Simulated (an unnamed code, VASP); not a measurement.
**Two plane-wave programs on TlAgS2**

```
Ag Tl S
1.0
     4.19325    0.00000    0.00000
    -2.09662    3.63146    0.00000
     0.00000    0.00000    6.81029
Ag Tl S
1 1 2
Direct
  0.33333 0.66667 0.97591
  0.66667 0.33333 0.52347
  0.33333 0.66667 0.36145
  0.66667 0.33333 0.88917
```

Alike in both runs: task single point; functional PBE; k mesh 6 × 6 × 4; occupations fermi-dirac, width 0.05 eV; no spin polarisation.

|  | VASP | unnamed code |
| --- | --- | --- |
| version | VASP 6.6.1 | unnamed code |
| potentials or method | VASP PAW PBE potentials, release 64 (Ag, Tl_d, S) | plane waves |
| plane-wave cutoff (eV) | 500 | 420 |
| valence electrons in the cell | 36 | 44 |

```csv
,VASP,unnamed code,unnamed code less VASP
pressure (GPa),1.5,1.5,+0.08
"traceless stress, the component that is largest in VASP (GPa)",0.22,0.26,+0.033
rms of the force components (eV/Å),0.065,0.071,+0.0053
```

Atom by atom the forces differ by 0.007 eV/Å (rms over components). VASP's potentials hold 36 valence electrons a cell and the unnamed code's 44, so a difference there can come from the potentials and not from the codes.

Spin-orbit coupling is off throughout.

How long it took:

|  | VASP | unnamed code |
| --- | --- | --- |
| wall time | not given | 2.8 s |
| run on | 1 core | 4 threads |
| processor | Intel Xeon 8481C | Arm Neoverse N1 |
| launch command | `mpirun -np 1 vasp_std > vasp.out` | `dft run input.yaml --threads 4 --pin off --max-ram 3686MiB --backend cpu --events-out ev --progress --plain --runs-dir out` |

Each time is that of a single run on a host shared with other jobs, which can slow it. A run may also have computed things that aren't shown. The unnamed code was a development build.
